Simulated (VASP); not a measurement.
# Si (Ibca) in VASP: a series of runs, part 2 of 2

VASP 6.6.1. The steps go on from the part before.

## Step 4: Single point, PBEsol (16.53 Å³/atom)

This run uses another cell than the first one, of 16.53 Å³/atom.

The input, INCAR:

```
PREC = Accurate ; ENCUT = 520
EDIFF = 1E-7 ; ISMEAR = 0
SIGMA = 0.15 ; LREAL = False
LASPH = True ; NELM = 60
ALGO = Normal ; ISIF = 2
LWAVE = False ; LCHARG = True
GGA = PS ; LELF = True
LVHAR = True ; NBANDS = 26
```

The input, KPOINTS:

```
regular mesh
0
Gamma
  10 10 10
```

The input, POSCAR:

```
Si
1.0
   -3.1329053801      3.1329053801      3.3678732836
    3.1329053801     -3.1329053801      3.3678732836
    3.1329053801      3.1329053801     -3.3678732836
Si
8
Direct
    0.2047947401      0.2047947401      0.2047947401
    0.5000000000      0.0000000000      0.2952052599
    0.2952052599      0.5000000000      0.0000000000
    0.0000000000      0.2952052599      0.5000000000
    0.7952052599      0.7952052599      0.7952052599
    0.5000000000      0.0000000000      0.7047947401
    0.7047947401      0.5000000000      0.0000000000
    0.0000000000      0.7047947401      0.5000000000
```

Potentials or basis: VASP PAW PBE potentials, release 64 (Si).

Run with:

```sh
cat potpaw_PBE.64/Si/POTCAR > POTCAR
mpirun -np 1 vasp_std > vasp.out
```

OUTCAR:

```text
PREC = Accurate
   ENCUT = 520
   EDIFF = 1E-7
   ISMEAR = 0
   LREAL = False
   LASPH = True
   NELM = 60
   ISIF = 2
   GGA = PS

 ion  position               nearest neighbor table
   1  0.205  0.205  0.205-   2 2.25   5 2.28   4 2.31   3 2.37
   2  0.500  0.000  0.295-   1 2.25   6 2.28   3 2.31   4 2.37
   3  0.295  0.500  0.000-   4 2.25   7 2.28   2 2.31   1 2.37
   4  0.000  0.295  0.500-   3 2.25   8 2.28   1 2.31   2 2.37
[... 914 lines left out ...]
  -------------------------------------------------------------------------------------
  Total       12.0176593     12.2972394      1.8668590      0.0000000      0.0000000      0.0000000
  in kB      145.6197157    149.0074281     22.6210003      0.0000000      0.0000000      0.0000000
  external PRESSURE =     105.7493814 kB  Pullay stress =       0.0000000 kB

 VOLUME and BASIS-vectors are now :
 -----------------------------------------------------------------------------
  energy-cutoff  :      520.00
  volume of cell :      132.22
      direct lattice vectors                 reciprocal lattice vectors
    -3.132905380  3.132905380  3.367873284     0.000000000  0.159596266  0.148461643
     3.132905380 -3.132905380  3.367873284     0.159596266  0.000000000  0.148461643
     3.132905380  3.132905380 -3.367873284     0.159596266  0.159596266  0.000000000

 POSITION                                       TOTAL-FORCE (eV/Angst)
 -----------------------------------------------------------------------------------
      0.64160      0.64160      0.68972         0.492891     -0.330469      0.561401
     -0.64160      2.49130      0.68972        -0.492891      0.330469      0.561401
      0.64160     -0.64160      2.67815         0.492891      0.330469     -0.561401
      2.49130      0.64160     -0.68972        -0.492891     -0.330469     -0.561401
      2.49130      2.49130      2.67815        -0.492891      0.330469     -0.561401
      0.64160      3.77451     -0.68972         0.492891     -0.330469     -0.561401
     -0.64160      0.64160      4.05760        -0.492891     -0.330469      0.561401
      3.77451     -0.64160      0.68972         0.492891      0.330469      0.561401
 -----------------------------------------------------------------------------------
    total drift:                                0.000000     -0.000000      0.000000

  FREE ENERGIE OF THE ION-ELECTRON SYSTEM (eV)
  ---------------------------------------------------
  free  energy   TOTEN  =       -44.4206017777 eV

  energy  without entropy=      -44.4069667646  energy(sigma->0) =      -44.41378427
```

stdout:

```text
POSCAR found type information on POSCAR Si
 POSCAR found :  1 types and       8 ions
 scaLAPACK will be used
 -----------------------------------------------------------------------------
|                                                                             |
|                                                                             |
|     You enforced a specific xc type in the INCAR file but a different       |
|     I HOPE YOU KNOW WHAT YOU ARE DOING!                                     |
|                                                                             |
 -----------------------------------------------------------------------------

 LDA part: xc-table for (Slater+PW92), standard interpolation
 POSCAR, INCAR and KPOINTS ok, starting setup
 FFT: planning ... GRIDC
 FFT: planning ... GRID_SOFT
 FFT: planning ... GRID
 WAVECAR not read
 entering main loop
```

It took 7.8 min on 1 thread of Intel Xeon Platinum 8259CL at 2.50GHz (Skylake/Cascade Lake), shared host; peak memory 0.52 GiB.

Results:

```
Free energy            : -44.4206 eV
Pressure               : 10.6 GPa
Largest force          : 0.817 eV/Å
Band gap on the k mesh : zero (bands 16 and 17 overlap by 0.49 eV)
```

Forces on the atoms (eV/Å):
```
Si   0.493 -0.330  0.561
Si  -0.493  0.330  0.561
Si   0.493  0.330 -0.561
Si  -0.493 -0.330 -0.561
Si  -0.493  0.330 -0.561
Si   0.493 -0.330 -0.561
Si  -0.493 -0.330  0.561
Si   0.493  0.330  0.561
```

Caveat: the stress differs along the axes, from 2 to 15 GPa; semilocal functionals underestimate gaps, and a narrow one can read as zero; the PAW data sets were made with another functional, which shifts forces and pressure a little.

## Step 5: Single point, PBEsol (16.53 Å³/atom)

This run uses another cell than the first one, of 16.53 Å³/atom.

The input, INCAR:

```
PREC     = Accurate       # precision mode
ENCUT    = 520            # plane-wave cutoff, eV
EDIFF    = 1E-6           # SCF threshold, eV
ISMEAR   = 0              # smearing method
SIGMA    = 0.15           # smearing width, eV
LREAL    = False          # projectors in reciprocal space
LASPH    = True           # aspherical terms in the spheres
NELM     = 80             # most SCF steps
ALGO     = Normal         # electronic algorithm
ISIF     = 2              # what is computed and relaxed
LWAVE    = False          # write WAVECAR
LCHARG   = True           # write CHGCAR
GGA      = PS             # functional
LELF     = True           # ELF
LVHAR    = True         
NBANDS   = 26             # bands
```

KPOINTS is that of step 4.

Changes to POSCAR since step 4:

```diff
@@ -2,5 +2,5 @@
 1.0
-   -3.1329053801      3.1329053801      3.3678732836
-    3.1329053801     -3.1329053801      3.3678732836
-    3.1329053801      3.1329053801     -3.3678732836
+   -3.1077653499      3.1077653499      3.4225819799
+    3.1077653499     -3.1077653499      3.4225819799
+    3.1077653499      3.1077653499     -3.4225819799
 Si
```

Run with:

```sh
cat potpaw_PBE.64/Si/POTCAR > POTCAR
mpirun -np 1 vasp_std > vasp.out
```

Run time: 7.4 min. Hardware: 1 thread of Intel Xeon Platinum 8259CL at 2.50GHz (Skylake/Cascade Lake), shared host; peak memory 0.52 GiB.

It converged, with:

```yaml
Free_energy: -44.2281 eV
Pressure: 10.7 GPa
Largest_force: 1.029 eV/Å
Band_gap_on_the_k_mesh: zero (bands 16 and 17 overlap by 0.56 eV)
```

Forces in eV/Å, atoms in the order of the input:
```
Si   0.593 -0.523  0.658
Si  -0.593  0.523  0.658
Si   0.593  0.523 -0.658
Si  -0.593 -0.523 -0.658
Si  -0.593  0.523 -0.658
Si   0.593 -0.523 -0.658
Si  -0.593 -0.523  0.658
Si   0.593  0.523  0.658
```

Stress tensor (GPa, compression positive):
```
15.75  0.00  0.00
 0.00 16.54  0.00
 0.00  0.00 -0.28
```

Levels at points of the mesh, in eV from the Fermi level:
```tsv
k point	band 13	band 14	band 15	band 16	band 17	band 18	band 19	band 20
(0.00, 0.00, 0.00)	-4.24	-2.33	-1.08	-0.15	0.43	2.44	2.64	3.45
(0.50, 0.00, 0.00)	-1.95	-1.95	-0.83	-0.83	-0.12	-0.12	2.30	2.30
(0.00, 0.50, 0.00)	-2.06	-2.06	-1.49	-1.49	0.80	0.80	2.10	2.10
(0.50, 0.50, 0.00)	-2.09	-2.09	-1.62	-1.62	0.46	0.46	1.67	1.67
(0.50, 0.50, 0.50)	-2.67	-0.55	-0.15	0.25	0.94	2.21	2.28	2.62
```

Caveat: the stress differs along the axes, from -0 to 17 GPa; semilocal functionals underestimate gaps, and a narrow one can read as zero; the PAW data sets were made with another functional, which shifts forces and pressure a little.

## Step 6: Summary

| cell | gap on the mesh (eV) | pressure (GPa) | largest force (eV/Å) |
| --- | --- | --- | --- |
| a = 5.696 Å, angles 107.0, 107.0, 114.6°, 8 atoms | none | 2.1 | 0.73 |
| a = 5.688 Å, angles 110.8, 110.8, 106.8°, 8 atoms | none | 2.0 | 0.36 |
| a = 5.565 Å, angles 111.5, 111.5, 105.5°, 8 atoms | none | 10.6 | 0.82 |
| a = 5.571 Å, angles 112.2, 112.2, 104.2°, 8 atoms | none | 10.7 | 1.03 |

Alike in all rows: task single point; level PBEsol; potentials or basis VASP PAW PBE potentials, release 64 (Si); no spin polarisation; k mesh 10 × 10 × 10; cutoff (eV) 520; smearing gaussian 0.15 eV.

Caveats: semilocal functionals underestimate gaps, and a narrow one can read as zero; the PAW data sets were made with another functional, which shifts forces and pressure a little; the stress differs along the axes, from -3 to 11 GPa (at least some runs); the stress differs along the axes, from -3 to 5 GPa (at least some runs); the stress differs along the axes, from 2 to 15 GPa (at least some runs); the stress differs along the axes, from -0 to 17 GPa (at least some runs).

Total energies depend on the potentials used, so only differences within one code and one set of settings carry meaning.
